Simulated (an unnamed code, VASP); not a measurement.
## SrO: VASP beside the unnamed code

```
Sr O
1.0
     0.00000    2.53234    2.53234
     2.53234    0.00000    2.53234
     2.53234    2.53234    0.00000
Sr O
1 1
Direct
  0.00000 0.00000 0.00000
  0.50000 0.50000 0.50000
```

Alike in both runs: task single point; functional LDA; k mesh 8 × 8 × 8; occupations gaussian, width 0.02 eV; no spin polarisation.

```csv
,VASP,unnamed code
version,VASP 6.6.1,unnamed code
potentials or method,"VASP PAW LDA potentials, release 64 (Sr_sv, O), cutoff 600 eV","scalar-relativistic, plane waves, PAW"
valence electrons in the cell,16,16
```

|  | VASP | unnamed code | unnamed code less VASP |
| --- | --- | --- | --- |
| gap on the k mesh at the Fermi level (eV) | 3.06 | 3.12 | +0.062 |
| least direct gap on the mesh (eV) | 3.11 | 3.16 | +0.053 |
| pressure (GPa) | 0.7 | 0.0 | -0.71 |

LDA's correlation is that of Perdew and Zunger in VASP and of Perdew and Wang (1992) in the unnamed code.

Time and hardware:

- unnamed code: 0.51 s of wall time on 4 threads of an Intel Xeon Platinum 8488C (Sapphire Rapids), started by `dft run input.yaml --threads 4 --pin off --max-ram 10240MiB --backend cpu --events-out ev --progress --plain --runs-dir out`.

Each run was timed once on a shared host, so it is rough. A time includes anything else that the run computed. The unnamed code was a development build. These times show the scale of the cost.
